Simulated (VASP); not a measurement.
# Al (P-1) in VASP: a series of runs, part 2 of 2

VASP 6.6.1. The steps go on from the part before.

### 3 Single point, PBE (the part above a cut slid along it)

INCAR reads:

```
ALGO = Fast
EDIFF = 1E-6
ENCUT = 520
GGA = PE
ISIF = 2
ISMEAR = 0
LASPH = True
LCHARG = True
LELF = True
LREAL = False
LVHAR = True
LWAVE = False
NBANDS = 14
NELM = 60
PREC = Accurate
SIGMA = 0.15
```

KPOINTS reads:

```
k-points
0
Gamma
  16 16 5
```

POSCAR reads:

```
Al
1.0
   -1.6174623135      1.6174623135     -1.6174623135
   -1.6174623135     -1.6174623135      1.6174623135
   -1.1322236194      6.3081030228      6.6315954855
Al
4
Direct
   -0.2625000000     -0.3500000000      0.8750000000
    0.4625000000      0.4500000000      0.1250000000
   -0.1125000000     -0.1500000000      0.3750000000
    0.3125000000      0.2500000000      0.6250000000
```

Potentials or basis: VASP PAW PBE potentials, release 64 (Al).

Started as:

```console
> cat potpaw_PBE.64/Al/POTCAR > POTCAR
> mpirun -np 1 vasp_std > vasp.out
```

OUTCAR:

```text
EDIFF = 1E-6
   ENCUT = 520
   GGA = PE
   ISIF = 2
   ISMEAR = 0
   LASPH = True
   LREAL = False
   NELM = 60
   PREC = Accurate

 ion  position               nearest neighbor table
   1  0.737  0.650  0.875-   2 2.35   4 2.80   4 2.80   4 3.23   4 3.23   2 3.28
   2  0.462  0.450  0.125-   1 2.35   3 2.80   3 2.80   3 3.23   3 3.23   1 3.28
   3  0.888  0.850  0.375-   4 2.80   2 2.80   2 2.80   4 2.80   2 3.23   4 3.23   4 3.23   2 3.23

   4  0.312  0.250  0.625-   1 2.80   3 2.80   3 2.80   1 2.80   1 3.23   3 3.23   1 3.23   3 3.23

  LATTYP: Found a triclinic cell.
 ALAT       =     4.5748742808
 B/A-ratio  =     0.6123724357
 C/A-ratio  =     2.1362935192
 COS(alpha) =     0.0095550608
 COS(beta)  =     0.2106452114
 COS(gamma) =     0.8164965809

  Lattice vectors:

 A1 = (   0.0000000000,  -3.2349246270,   3.2349246270)
 A2 = (  -1.6174623135,  -1.6174623135,   1.6174623135)
 A3 = (   2.7496859329,  -7.9255653363,  -5.0141331720)

Analysis of symmetry for initial positions (statically):
=====================================================================
 Subroutine PRICEL returns:
 Original cell was already a primitive cell.

 Routine SETGRP: Setting up the symmetry group for a
 triclinic supercell.

 Subroutine GETGRP returns: Found  2 space group operations
 (whereof  1 operations were pure point group operations)
 out of a pool of  2 trial point group operations.

The static configuration has the point symmetry C_1 .
 The point group associated with its full space group is S_2 .

Analysis of symmetry for dynamics (positions and initial velocities):
=====================================================================
 Subroutine PRICEL returns:
 Original cell was already a primitive cell.

 Routine SETGRP: Setting up the symmetry group for a
 triclinic supercell.

 Subroutine GETGRP returns: Found  2 space group operations
 (whereof  1 operations were pure point group operations)
 out of a pool of  2 trial point group operations.

The dynamic configuration has the point symmetry C_1 .
 The point group associated with its full space group is S_2 .

 Subroutine INISYM returns: Found  2 space group operations
 (whereof  1 operations are pure point group operations),
 and found     1 'primitive' translations

----------------------------------------------------------------------------------------

                                     Primitive cell

  volume of cell :      67.7053

  direct lattice vectors                    reciprocal lattice vectors
    -1.617462313  1.617462313 -1.617462313    -0.309126213  0.131378641 -0.177747573
    -1.617462313 -1.617462313  1.617462313    -0.309126213 -0.185475728  0.123650485
    -1.132223619  6.308103023  6.631595486     0.000000000  0.077281553  0.077281553

  length of vectors
     2.801526906  2.801526906  9.222372404     0.380017845  0.381116391  0.109292621

  position of ions in fractional coordinates (direct lattice)
     0.737500000  0.650000000  0.875000000
     0.462500000  0.450000000  0.125000000
     0.887500000  0.850000000  0.375000000
     0.312500000  0.250000000  0.625000000

  ion indices of the primitive-cell ions
   primitive index   ion index
                 1           1
                 2           2
[... 58 lines left out ...]
   total plane-waves  NPLWV =  40320
   dimension x,y,z NGX =    24 NGY =   24 NGZ =   70
   dimension x,y,z NGXF=    48 NGYF=   48 NGZF=  140
   ions per type =               4
   NGX,Y,Z   is equivalent  to a cutoff of  14.24, 14.24, 12.62 a.u.
   NGXF,Y,Z  is equivalent  to a cutoff of  28.48, 28.48, 25.24 a.u.
 SYSTEM =  unknown system
   PREC   = accura    normal or accurate (medium, high low for compatibility)
   ISTART =      0    job   : 0-new  1-cont  2-samecut
   ICHARG =      2    charge: 1-file 2-atom 10-const
   ISPIN  =      1    spin polarized calculation?
   LNONCOLLINEAR =      F non collinear calculations
   LSORBIT =      F    spin-orbit coupling
   LASPH  =      T    aspherical Exc in radial PAW
   ENCUT  =  520.0 eV  38.22 Ry    6.18 a.u.   5.21  5.21 17.15*2*pi/ulx,y,z
   NELM   =     60;   NELMIN=  2; NELMDL= -5     # of ELM steps
   EDIFF  = 0.1E-05   stopping-criterion for ELM
   LREAL  =      F    real-space projection
   EDIFFG = 0.1E-04   stopping-criterion for IOM
   NSW    =      0    number of steps for IOM
   IBRION =     -1    ionic relax: 0-MD 1-quasi-New 2-CG
   NFREE  =      0    steps in history (QN), initial steepest desc. (CG)
   ISIF   =      2    stress and relaxation
   ISYM   =      2    0-nonsym 1-usesym 2-fastsym
   POTIM  = 0.5000    time-step for ionic-motion
   TEBEG  =    0.0;   TEEND  =   0.0 temperature during run
   PSTRESS=    0.0 pullay stress
   NELECT =      12.0000    total number of electrons
   NUPDOWN=      -1.0000    fix difference up-down
   EMIN   =  10.00;   EMAX   =-10.00  energy-range for DOS
   EFERMI =   0.00;   METHOD = LEGACY
   ISMEAR =     0;   SIGMA  =   0.15  broadening in eV -4-tet -1-fermi 0-gaus
   EFERMI_NEDOS =   21; number of points for ismear=-14 and -15
   IALGO  =     68    algorithm
   IMIX   =      4    mixing-type and parameters
     AMIX     =   0.40;   BMIX     =  1.00
     AMIX_MAG =   1.60;   BMIX_MAG =  1.00
  volume/ion in A,a.u.               =      16.93       114.22
  Fermi-wavevector in a.u.,A,eV,Ry     =   0.919590  1.737774 11.505718  0.845646
  Thomas-Fermi vector in A             =   2.044801
   LORBIT       =      0    0 simple, 1 ext, 2 COOP (PROOUT), +10 PAW based schemes
   GGA     = PE    functional components
   LHFCALC =     F    Hartree Fock is set to
   AEXX    =    0.0000 exact exchange contribution
   IVDW    =     0    specifies the selected vdW correction
   LEPSILON=     F    determine dielectric tensor
   LRPA    =     F    only Hartree local field effects (RPA)
 non-spin polarized calculation
 RMM-DIIS sequential band-by-band and
 Gauss-broadening in eV      SIGMA  =   0.15
  energy-cutoff  :      520.00
  volume of cell :       67.71
 maximum number of plane-waves:      1843
 NGX is ok and might be reduce to    24

 number of electron      12.0000000 magnetization

 Free energy of the ion-electron system (eV)
  ---------------------------------------------------
  ext. energy  EPLUGINS =         0.00000000
  ---------------------------------------------------
  free energy    TOTEN  =       -14.19786593 eV

  energy without entropy =      -14.17951613  energy(sigma->0) =      -14.18869103

 E-fermi :   7.6787     XC(G=0): -10.0940

 val. band max:        7.6781071768   @ k =  -0.0000   0.5000   0.0000
 cond. band min:       7.6853620091   @ k =  -0.3125   0.4375   0.0000
 fundamental gap:      0.0072548322
 Fermi energy:         7.6787465091

 k-point     1 :       0.0000    0.0000    0.0000
  band No.  band energies     occupation
      1      -3.2362      2.00000
      2      -1.4897      2.00000
      3      -1.4669      2.00000
      4       3.4399      2.00000
      5       3.9074      2.00000
      6      11.6611      0.00000
      7      11.9851      0.00000
      8      15.9730      0.00000
      9      16.1972      0.00000
     10      16.3504      0.00000
     11      16.5425      0.00000
     12      17.6411      0.00000
     13      17.8288      0.00000
     14      18.1701      0.00000
[... 377 lines left out ...]
      1      -2.9325      2.00000
      2      -1.2229      2.00000
      3      -1.1339      2.00000
      4       3.7062      2.00000
      5       4.2180      2.00000
      6      11.7938      0.00000
      7      12.2412      0.00000
      8      13.0961      0.00000
      9      13.7230      0.00000
     10      15.4539      0.00000
     11      16.8808      0.00000
     12      17.1245      0.00000
     13      17.3345      0.00000
     14      18.1432      0.00000

 [... further k-points ...]

------------------------ aborting loop because EDIFF is reached ----------------------------------------

  FORCE on cell =-STRESS in cart. coord.  units (eV):
  Direction    XX          YY          ZZ          XY          YZ          ZX
  --------------------------------------------------------------------------------------
  -------------------------------------------------------------------------------------
  Total        0.0015762      1.4520040      2.7627216      0.6719789      1.7439019      0.7870177
  in kB        0.0372988     34.3602183     65.3770334     15.9017060     41.2676874     18.6239846
  external PRESSURE =      33.2581835 kB  Pullay stress =       0.0000000 kB

 VOLUME and BASIS-vectors are now :
 -----------------------------------------------------------------------------
  energy-cutoff  :      520.00
  volume of cell :       67.71
      direct lattice vectors                 reciprocal lattice vectors
    -1.617462313  1.617462313 -1.617462313    -0.309126213  0.131378641 -0.177747573
    -1.617462313 -1.617462313  1.617462313    -0.309126213 -0.185475728  0.123650485
    -1.132223619  6.308103023  6.631595486     0.000000000  0.077281553  0.077281553

 POSITION                                       TOTAL-FORCE (eV/Angst)
 -----------------------------------------------------------------------------------
     -3.23492      5.66112      5.66112        -0.512041     -1.147970     -1.554353
     -1.61746      0.80873      0.80873         0.512041      1.147970      1.554353
     -3.23492      2.42619      2.42619        -0.019619     -0.053281     -0.049845
     -1.61746      4.04366      4.04366         0.019619      0.053281      0.049845
 -----------------------------------------------------------------------------------
    total drift:                               -0.000000      0.000001     -0.000000

  FREE ENERGIE OF THE ION-ELECTRON SYSTEM (eV)
  ---------------------------------------------------
  free  energy   TOTEN  =       -14.1978659290 eV

  energy  without entropy=      -14.1795161291  energy(sigma->0) =      -14.18869103
```

OSZICAR:

```text
N       E                     dE             d eps       ncg     rms          rms(c)
DAV:   1     0.642104273663E+01    0.64210E+01   -0.43122E+03 17976   0.684E+02
DAV:   2    -0.136484094173E+02   -0.20069E+02   -0.18546E+02 23536   0.857E+01
DAV:   3    -0.142985118573E+02   -0.65010E+00   -0.64328E+00 23220   0.128E+01
DAV:   4    -0.143030919333E+02   -0.45801E-02   -0.45785E-02 21826   0.135E+00
DAV:   5    -0.143031464767E+02   -0.54543E-04   -0.54543E-04 23330   0.151E-01    0.259E+00
RMM:   6    -0.142366888072E+02    0.66458E-01   -0.14185E-02 18735   0.507E-01    0.149E+00
RMM:   7    -0.142052751545E+02    0.31414E-01   -0.98479E-03 18573   0.490E-01    0.521E-01
RMM:   8    -0.141981806027E+02    0.70946E-02   -0.30366E-03 19744   0.292E-01    0.139E-01
RMM:   9    -0.141978940136E+02    0.28659E-03   -0.40478E-04 20423   0.120E-01    0.691E-02
RMM:  10    -0.141978652860E+02    0.28728E-04   -0.10373E-04 20918   0.591E-02    0.102E-02
RMM:  11    -0.141978659408E+02   -0.65475E-06   -0.23844E-05 21130   0.348E-02    0.945E-03
RMM:  12    -0.141978659290E+02    0.11830E-07   -0.66703E-06 20904   0.163E-02
   1 F= -.14197866E+02 E0= -.14188691E+02  d E =-.183498E-01
```

It took 4.9 min on 1 thread of Intel Xeon Platinum 8488C (Sapphire Rapids), shared host; peak memory 0.53 GiB.

Results:

| Item | Value |
| --- | --- |
| Free energy | -14.1979 eV |
| Pressure | 3.3 GPa |
| Largest force | 1.999 eV/Å |
| Band gap on the k mesh | zero (bands 6 and 7 overlap by 6.49 eV) |

Forces in eV/Å, atoms in the order of the input:
```
Al  -0.512 -1.148 -1.554
Al   0.512  1.148  1.554
Al  -0.020 -0.053 -0.050
Al   0.020  0.053  0.050
```

Levels at points of the mesh, in eV from the Fermi level:
```
           k point  band 3  band 4  band 5  band 6  band 7  band 8  band 9  band 10
(0.00, 0.00, 0.00)   -9.15   -4.24   -3.77    3.98    4.31    8.29    8.52     8.67
(0.50, 0.00, 0.00)   -4.49   -4.47   -3.77   -3.11   -0.19    0.24    1.89     2.30
(0.00, 0.50, 0.00)   -4.66   -4.59   -3.57   -2.92   -0.51    0.00    2.22     2.65
(0.50, 0.50, 0.00)   -2.64   -2.55   -2.07   -2.06    1.31    2.04    2.24     2.46
```

Caveat: the cell differs from its parent crystal (the part above a cut slid along it); the stress differs along the axes, from 0 to 7 GPa; forces of over 1 eV/Å act on the atoms, so gaps and moduli don't describe the material at rest.
